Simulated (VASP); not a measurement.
Ba:

```xyz
1
Lattice="3.9177 0.0000 0.0000 0.0000 3.9177 0.0000 0.0000 0.0000 3.9177" Properties=species:S:1:pos:R:3 pbc="T T T"
Ba    0.0000    0.0000    0.0000
```

This isn't the form of Ba at room conditions, which is bcc.

```yaml
Program: VASP 6.6.1
Task: relaxation of cell and atoms
Functional: LDA
Potentials_or_basis: VASP PAW LDA potentials, release 64 (Ba_sv)
Cutoff: 500 eV
k_mesh: 12 × 12 × 12
Occupations: gaussian, width 0.1 eV
Spin: no spin polarisation
```

At the start: pressure -1.1 GPa; volume 60.13 Å³/atom.

Where does the relaxation end?

Over 5 steps the energy falls by 28.6 meV/atom and the volume is 52.28 Å³/atom (-13.1 %); space group Pm-3m (No. 221, to 0.1 Å) before and after.

The path:
```
step  energy change (eV)  largest force (eV/Å)  pressure (GPa)  volume (Å³)
   1              0.0000                0.0000           -1.05        60.13
   2             -0.0182                0.0000           -0.68        56.77
   3             -0.0284                0.0000           -0.09        52.70
   4             -0.0286                0.0000            0.03        52.13
   5             -0.0286                0.0000           -0.01        52.28
```

Final structure:
```
Ba
1.0
     3.73924    0.00000    0.00000
     0.00000    3.73924    0.00000
     0.00000    0.00000    3.73924
Ba
1
Direct
  0.00000 0.00000 0.00000
```

Timing: the LDA cell relaxation behind this took 97 s (wall time) on one MPI rank of Intel Xeon (Emerald Rapids). The command was `mpirun -np 1 vasp_std > vasp.out`. The host was shared, so the time is rough.
